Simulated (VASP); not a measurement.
Write the native input for VASP 6.6.1 that does the following.

| Quantity | Value |
| --- | --- |
| Task | single point |
| Functional | PBE |
| Potentials or basis | VASP PAW PBE potentials, release 64 (Sb, As, S) |
| Cutoff | 400 eV |
| k mesh | 2 × 3 × 3 |
| Occupations | gaussian, width 0.025 eV |
| Spin | no spin polarisation |
| Dipole correction | no |
| Further INCAR settings | ALGO = Normal; EDIFF = 1e-06; NBANDS = 38 |

The structure of Sb2AsS2 lies in POSCAR:

```
Sb2AsS2
1.0
    7.4684510000     -0.3956600000     -0.9946500000
    0.3984880000      6.0882080000      0.0348530000
   -1.4643600000     -0.7557450000      6.0823640000
Sb As S
4 2 4
Direct
    0.4459201171      0.7905122935      0.1118995377
    0.2687511521      0.3462134030      0.7688640071
    0.5861359456      0.0461018937      0.6413133658
    0.0278713668      0.9173353291      0.7976522561
    0.6608999388      0.2504095105      0.1495021675
    0.8783458580      0.7669529151      0.2501287489
    0.8615219514      0.4633651485      0.6056508857
    0.4628973378      0.4743032883      0.4465727379
    0.1838479164      0.0431175701      0.3088892006
    0.0023567514      0.3703313179      0.0520554155
```

These files were run (other wordings do the same):

INCAR

```
ALGO = Normal
EDIFF = 1E-6
ENCUT = 400
GGA = PE
GGA_COMPAT = F
ISIF = 2
ISMEAR = 0
LASPH = T
LCHARG = T
LELF = T
LREAL = F
LVHAR = T
LWAVE = F
NBANDS = 38
NELM = 120
PREC = Accurate
SIGMA = 0.025
```

KPOINTS

```
k-points
0
Gamma
  2 3 3
```

Potentials or basis: VASP PAW PBE potentials, release 64 (Sb, As, S).

Command:

```console
$ cat potpaw_PBE.64/Sb/POTCAR potpaw_PBE.64/As/POTCAR potpaw_PBE.64/S/POTCAR > POTCAR
$ mpirun -np 1 vasp_std > vasp.out
```

Results of the run:

```
Pressure               : -6.5 GPa
Largest force          : 0.780 eV/Å
Band gap on the k mesh : zero (bands 27 and 28 overlap by 0.02 eV)
```

Caveat: the k points lie up to 0.44 Å⁻¹ apart; spin-orbit coupling is left out, which moves the levels of the heavy elements.

Run time: 91 s on 1 thread of Intel Xeon 8481C, with other jobs on the host, peak memory 0.29 GiB.
